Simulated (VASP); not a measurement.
Write the native input for VASP 6.6.1 that does the following.

| Quantity | Value |
| --- | --- |
| Task | electric field gradients |
| Functional | PBEsol |
| Potentials or basis | VASP PAW PBE potentials, release 64 (Hf_pv) |
| Cutoff | 400 eV |
| k mesh | 14 × 14 × 14 |
| Occupations | fermi-dirac, width 0.05 eV |
| Spin | no spin polarisation |
| Dipole correction | no |
| Further INCAR settings | ALGO = Normal; EDIFF = 1e-08; NBANDS = 11 |

The structure of Hf lies in POSCAR:

```
Hf
1.0
   -1.8050000000      1.8050000000      1.7869500000
    1.8050000000     -1.8050000000      1.7869500000
    1.8050000000      1.8050000000     -1.7869500000
Hf
1
Direct
    0.0000000000      0.0000000000      0.0000000000
```

This isn't the form of Hf at room conditions, which is hcp.

This cell differs from its parent crystal: zz strain of -1 %.

The input as run:

INCAR

```
  PREC = Accurate
  ENCUT = 400
  EDIFF = 1E-8
  ISMEAR = -1
  SIGMA = 0.05
  LREAL = False
  LASPH = True
  NELM = 120
  ALGO = Normal
  ISIF = 2
  LWAVE = False
  LCHARG = False
  GGA = PS
  LEFG = True
  NBANDS = 11
  GGA_COMPAT = False
```

KPOINTS

```
regular mesh
0
Gamma
  14 14 14
```

Potentials or basis: VASP PAW PBE potentials, release 64 (Hf_pv).

Command:

```bash
$ cat potpaw_PBE.64/Hf_pv/POTCAR > POTCAR
$ mpirun -np 1 vasp_std > vasp.out
```

Results of the run:

| Item | Value |
| --- | --- |
| Pressure | -8.6 GPa |
| Band gap on the k mesh | zero (bands 5 and 6 overlap by 2.14 eV) |
| Largest electric field gradient by atom | Hf +0.28 V/Å² |

Caveat: the cell differs from its parent crystal (zz strain of -1 %); the cell stands under tension; without QUAD_EFG the Cq values of the log hold for a quadrupole moment of 1 mb, not for the nuclei; the PAW data sets were made with another functional, which shifts forces and pressure a little; spin-orbit coupling is left out, which moves the levels of the heavy elements.

Wall time 29 s on 1 thread of Intel Xeon 8481C (shared host), peak memory 0.16 GiB.
